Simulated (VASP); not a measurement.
**Mg2C3: single point with PBEsol**

The system is Mg2C3.

```xyz
5
Lattice="2.3054 -2.2175 0.0304 2.3054 2.2175 0.0304 -1.1100 0.0000 4.6266" Properties=species:S:1:pos:R:3 pbc="T T T"
Mg    3.5009    0.0000    0.9924
Mg    0.0000    0.0000    3.6949
C     1.0689    0.0000    1.2229
C     2.4320    0.0000    3.4644
C     1.7504    0.0000    2.3436
```

```
Program             : VASP 6.6.1
Task                : single point
Functional          : PBEsol
Potentials or basis : VASP PAW PBE potentials, release 64 (Mg_sv, C)
Cutoff              : 840 eV
k mesh              : 8 × 8 × 6
Occupations         : gaussian, width 0.02 eV
Spin                : no spin polarisation
```

| Item | Value |
| --- | --- |
| Pressure | 18.7 GPa |
| Largest force | 0.028 eV/Å |
| Band gap on the k mesh | 1.76 eV (least direct gap 2.74 eV) |

Forces on the atoms (eV/Å):
```
Mg   0.009  0.000  0.003
Mg  -0.009  0.000 -0.003
C   -0.017  0.000 -0.022
C    0.017  0.000  0.022
C    0.000  0.000  0.000
```

Stress tensor (GPa, compression positive):
```
18.69  0.00  0.09
 0.00 18.64  0.00
 0.09  0.00 18.72
```

Levels at points of the mesh, in eV from the valence-band top:
| k point | band 13 | band 14 | band 15 | band 16 | band 17 | band 18 | band 19 | band 20 |
| --- | --- | --- | --- | --- | --- | --- | --- | --- |
| (0.00, 0.00, 0.00) | -3.34 | -2.83 | -1.61 | -0.80 | 3.89 | 4.01 | 4.68 | 8.07 |
| (0.50, 0.00, 0.00) | -4.96 | -3.36 | -3.12 | -0.21 | 2.85 | 5.09 | 7.28 | 7.80 |
| (0.50, 0.50, 0.00) | -5.63 | -3.79 | -2.44 | -1.26 | 1.76 | 2.53 | 3.50 | 5.84 |
| (0.00, 0.00, 0.50) | -3.78 | -3.53 | -0.99 | -0.04 | 3.18 | 3.35 | 5.45 | 6.05 |
| (0.50, 0.00, 0.50) | -4.16 | -3.06 | -1.22 | -0.30 | 2.44 | 3.85 | 6.60 | 7.67 |
| (0.50, 0.50, 0.50) | -5.30 | -4.00 | -3.21 | -2.25 | 2.27 | 4.36 | 5.92 | 7.81 |

Wall time 3.3 min on 1 thread of Intel(R) Xeon(R) Platinum 8259CL CPU @ 2.50GHz (Skylake/Cascade Lake), with other jobs on the host, peak memory 0.34 GiB.

Caveat: the cell stands under pressure; the PAW data sets were made with another functional, which shifts forces and pressure a little. A k mesh can miss the band edges.
